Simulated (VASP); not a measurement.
# Si2B3 (P1) in VASP: further runs, part 2 of 2

VASP 6.6.1.

### 4 Single point, PBE

Contents of INCAR:

```
SYSTEM = Si2B3
ALGO = Normal ; EDIFF = 1E-6
ENCUT = 500 ; GGA = PE
GGA_COMPAT = .FALSE. ; ISIF = 2
ISMEAR = 0 ; LASPH = .TRUE.
LCHARG = .FALSE. ; LREAL = .FALSE.
LWAVE = .FALSE. ; NBANDS = 16
NELM = 120 ; PREC = Accurate
SIGMA = 0.1
```

Contents of KPOINTS:

```
k-points
0
G
  6 6 4
  0 0 0
```

Contents of POSCAR:

```
Si2B3
1.0
    3.1647518883      0.0000000000      0.0000000000
   -1.3544581622      3.0387441907      0.0000000000
   -0.2184141066     -0.9267398935      5.5393967738
Si B
2 3
Direct
    0.0319179806      0.1425027625      0.3322159715
    0.9185822468      0.7614306980      0.7885432722
    0.2461335569      0.4133895689      0.9501852044
    0.7842967552      0.5154096390      0.1181694322
    0.6880694707      0.5052673519      0.4358850796
```

Potentials or basis: VASP PAW PBE potentials, release 64 (Si, B).

The run is started by

```bash
cat potpaw_PBE.64/Si/POTCAR potpaw_PBE.64/B/POTCAR > POTCAR
mpirun -np 1 vasp_std > vasp.out
```

OUTCAR:

```text
SYSTEM = Si2B3
   EDIFF = 1E-6
   ENCUT = 500
   GGA = PE
   ISIF = 2
   ISMEAR = 0
   LASPH = .TRUE.
   LREAL = .FALSE.
   NELM = 120
   PREC = Accurate

 ion  position               nearest neighbor table
   1  0.032  0.143  0.332-   5 1.95   5 1.98   4 2.08   5 2.13   4 2.17   3 2.45   4 2.62   2 2.98
                             2 3.09
   2  0.919  0.761  0.789-   5 2.03   3 2.04   3 2.10   4 2.11   3 2.26   1 2.98   1 3.09
   3  0.246  0.413  0.950-   4 1.80   4 1.89   2 2.04   2 2.10   2 2.26   1 2.45
   4  0.784  0.515  0.118-   3 1.80   5 1.83   3 1.89   1 2.08   2 2.11   1 2.17   1 2.62
   5  0.688  0.505  0.436-   4 1.83   1 1.95   1 1.98   2 2.03   1 2.13

  LATTYP: Found a triclinic cell.
 ALAT       =     3.5371075233
 B/A-ratio  =     0.8947287770
 C/A-ratio  =     1.5890466344
 COS(alpha) =     0.0388593722
 COS(beta)  =     0.1615389850
 COS(gamma) =     0.5118005925

  Lattice vectors:

 A1 = (   1.8102937261,   3.0387441907,   0.0000000000)
 A2 = (   3.1647518883,   0.0000000000,   0.0000000000)
 A3 = (   0.2184141066,   0.9267398935,  -5.5393967738)

Analysis of symmetry for initial positions (statically):
=====================================================================
 Subroutine PRICEL returns:
 Original cell was already a primitive cell.

 Routine SETGRP: Setting up the symmetry group for a
 triclinic supercell.

 Subroutine GETGRP returns: Found  1 space group operations
 (whereof  1 operations were pure point group operations)
 out of a pool of  2 trial point group operations.

The static configuration has the point symmetry C_1 .

Analysis of symmetry for dynamics (positions and initial velocities):
=====================================================================
 Subroutine PRICEL returns:
 Original cell was already a primitive cell.

 Routine SETGRP: Setting up the symmetry group for a
 triclinic supercell.

[... 132 lines left out ...]
  Fermi-wavevector in a.u.,A,eV,Ry     =   1.118731  2.114095 17.028498  1.251559
  Thomas-Fermi vector in A             =   2.255365
   LORBIT       =      0    0 simple, 1 ext, 2 COOP (PROOUT), +10 PAW based schemes
   GGA     = PE    functional components
   LHFCALC =     F    Hartree Fock is set to
   AEXX    =    0.0000 exact exchange contribution
   IVDW    =     0    specifies the selected vdW correction
   LEPSILON=     F    determine dielectric tensor
   LRPA    =     F    only Hartree local field effects (RPA)
 non-spin polarized calculation
 Gauss-broadening in eV      SIGMA  =   0.10
  energy-cutoff  :      500.00
  volume of cell :       53.27
 maximum number of plane-waves:      1368
   NGX = 11   NGY = 13   NGZ = 21

 number of electron      17.0000000 magnetization

 Free energy of the ion-electron system (eV)
  ---------------------------------------------------
  ext. energy  EPLUGINS =         0.00000000
  ---------------------------------------------------
  free energy    TOTEN  =       -29.10602653 eV

  energy without entropy =      -29.10099660  energy(sigma->0) =      -29.10351156

 E-fermi :   7.7418     XC(G=0): -11.0571

 val. band max:        7.6959547491   @ k =   0.0000   0.0000   0.0000
 cond. band min:       7.7516999438   @ k =   0.3333   0.1667   0.5000
 fundamental gap:      0.0557451947
 Fermi energy:         7.7418019679

 k-point     1 :       0.0000    0.0000    0.0000
  band No.  band energies     occupation
      1      -7.0394      2.00000
      2      -3.3831      2.00000
      3      -1.5438      2.00000
      4       4.8763      2.00000
      5       5.2490      2.00000
      6       6.4386      2.00000
[... 433 lines left out ...]
      3      -1.3832      2.00000
      4       0.5992      2.00000
      5       2.2110      2.00000
      6       3.7099      2.00000
[... 8 lines left out ...]
     15      15.5687      0.00000
     16      17.0376      0.00000

 [... further k-points ...]

------------------------ aborting loop because EDIFF is reached ----------------------------------------

  FORCE on cell =-STRESS in cart. coord.  units (eV):
  Direction    XX          YY          ZZ          XY          YZ          ZX
  --------------------------------------------------------------------------------------
  -------------------------------------------------------------------------------------
  Total       -0.0642082     -0.2724986      0.2429114     -0.2428333      0.1174680      0.0785201
  in kB       -1.9310986     -8.1955597      7.3057048     -7.3033571      3.5329201      2.3615400
  external PRESSURE =      -0.9403178 kB  Pullay stress =       0.0000000 kB

 VOLUME and BASIS-vectors are now :
 -----------------------------------------------------------------------------
  energy-cutoff  :      500.00
  volume of cell :       53.27
      direct lattice vectors                 reciprocal lattice vectors
     3.164751888  0.000000000  0.000000000     0.315980537  0.140841871  0.036021682
    -1.354458162  3.038744191  0.000000000     0.000000000  0.329083311  0.055055567
    -0.218414107 -0.926739893  5.539396774     0.000000000  0.000000000  0.180525072

 POSITION                                       TOTAL-FORCE (eV/Angst)
 -----------------------------------------------------------------------------------
     -0.16456      0.12515      1.84028        -0.041570      0.028832     -0.010486
      1.70353      1.58302      4.36805         0.001646     -0.053272     -0.107655
      0.01150      0.37561      5.26345        -0.077318      0.044841      0.012978
      1.75819      1.45669      0.65459         0.046790     -0.041649      0.065975
      1.39800      1.13143      2.41454         0.070453      0.021248      0.039187
 -----------------------------------------------------------------------------------
    total drift:                               -0.000002      0.000015     -0.000043

  FREE ENERGIE OF THE ION-ELECTRON SYSTEM (eV)
  ---------------------------------------------------
  free  energy   TOTEN  =       -29.1060265291 eV

  energy  without entropy=      -29.1009965996  energy(sigma->0) =      -29.10351156
```

OSZICAR:

```text
N       E                     dE             d eps       ncg     rms          rms(c)
DAV:   1     0.219330669690E+02    0.21933E+02   -0.67348E+03  2432   0.868E+02
DAV:   2    -0.294619415186E+02   -0.51395E+02   -0.47557E+02  3240   0.151E+02
DAV:   3    -0.311769509804E+02   -0.17150E+01   -0.17026E+01  3424   0.253E+01
DAV:   4    -0.311879196005E+02   -0.10969E-01   -0.10967E-01  2904   0.235E+00
DAV:   5    -0.311880434158E+02   -0.12382E-03   -0.12381E-03  3416   0.232E-01    0.892E+00
DAV:   6    -0.292937930979E+02    0.18943E+01   -0.28442E+00  3104   0.957E+00    0.453E+00
DAV:   7    -0.291180380315E+02    0.17576E+00   -0.79496E-01  3504   0.487E+00    0.156E+00
DAV:   8    -0.291066201507E+02    0.11418E-01   -0.32680E-02  2888   0.120E+00    0.508E-01
DAV:   9    -0.291059035405E+02    0.71661E-03   -0.36425E-03  3496   0.393E-01    0.117E-01
DAV:  10    -0.291060085160E+02   -0.10498E-03   -0.24204E-04  2992   0.106E-01    0.440E-02
DAV:  11    -0.291060252462E+02   -0.16730E-04   -0.27145E-05  3392   0.352E-02    0.106E-02
DAV:  12    -0.291060262823E+02   -0.10361E-05   -0.30685E-06  3240   0.113E-02    0.375E-03
DAV:  13    -0.291060265291E+02   -0.24679E-06   -0.36889E-07  1824   0.409E-03
   1 F= -.29106027E+02 E0= -.29103512E+02  d E =-.502993E-02
```

Run time: 58 s. Hardware: 1 thread of AMD EPYC (Zen 3), shared host; peak memory 0.16 GiB.

Results:

```yaml
Free_energy: -29.1060 eV
Pressure: -0.1 GPa
Largest_force: 0.120 eV/Å
Band_gap_on_the_k_mesh: zero (an odd number of electrons rules out a gap without spin polarisation)
```

Forces on the atoms (eV/Å):
```
Si  -0.042  0.029 -0.010
Si   0.002 -0.053 -0.108
B   -0.077  0.045  0.013
B    0.047 -0.042  0.066
B    0.070  0.021  0.039
```

Stress tensor (GPa, compression positive):
```
-0.19 -0.73  0.24
-0.73 -0.82  0.35
 0.24  0.35  0.73
```

Caveat: the k points lie up to 0.36 Å⁻¹ apart, too coarse for converged energies and pressures of a metal; an odd number of electrons without spin polarisation forces a metal; a magnetic or distorted state may lie lower.

### 5 The runs side by side

| cell | k mesh | gap on the mesh (eV) | pressure (GPa) | largest force (eV/Å) |
| --- | --- | --- | --- | --- |
| a = 3.166, b = 3.324, c = 5.621 Å, angles 97.7, 92.1, 114.1°, 5 atoms, atomic positions A | 10 × 10 × 6 | none | -0.1 | 0.01 |
| a = 3.162, b = 3.328, c = 5.637 Å, angles 97.4, 92.0, 114.7°, 5 atoms, atomic positions B | 6 × 6 × 4 | none | -0.1 | 0.02 |
| a = 3.165, b = 3.327, c = 5.621 Å, angles 97.7, 92.2, 114.0°, 5 atoms, atomic positions C | 6 × 6 × 4 | none | -0.1 | 0.12 |

Alike in all rows: task single point; level PBE; potentials or basis VASP PAW PBE potentials, release 64 (Si, B); no spin polarisation; cutoff (eV) 500; smearing gaussian 0.1 eV.

Caveats: some runs use coarse meshes; an odd number of electrons without spin polarisation forces a metal; a magnetic or distorted state may lie lower.

Total energies depend on the potentials used, so only differences within one code and one set of settings carry meaning.

The gap in the log of VASP goes by the Fermi energy; the results here count the filled bands.